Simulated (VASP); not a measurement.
Input of a VASP 6.6.1 run:

Contents of INCAR:

```
SYSTEM = C
  ALGO = Normal
  EDIFF = 1E-7
  ENCUT = 520
  GGA = PE
  ISIF = 2
  ISMEAR = -1
  LASPH = .True.
  LCHARG = .False.
  LREAL = .False.
  LWAVE = .False.
  NBANDS = 11
  NELM = 100
  PREC = Accurate
  SIGMA = 0.05
```

The input KPOINTS:

```
k-points
0
Gamma
  13 13 13
  0 0 0
```

POSCAR

```
C
1.0
    0.0000000000      1.7496631617      1.7496631617
    1.7496631617      0.0000000000      1.7496631617
    1.7496631617      1.7496631617      0.0000000000
C
2
Direct
    0.0000000000      0.0000000000      0.0000000000
    0.2500000000      0.2500000000      0.2500000000
```

Potentials or basis: VASP PAW PBE potentials, release 64 (C).

Run with:

```bash
$ cat potpaw_PBE.64/C/POTCAR > POTCAR
$ mpirun -np 1 vasp_std > vasp.out
```

Task: Estimate the band gap on the k mesh.

Result: 4.27 eV, indirect (least direct gap 5.75 eV).

Task: Predict the pressure.

Result: 30.6 GPa.

 A k mesh can miss the band edges.

Timing: the PBE single point behind this (2 atoms in its input) took 13 s on one MPI rank of Intel Xeon 8259CL. The host was shared with other jobs, which can slow a run.
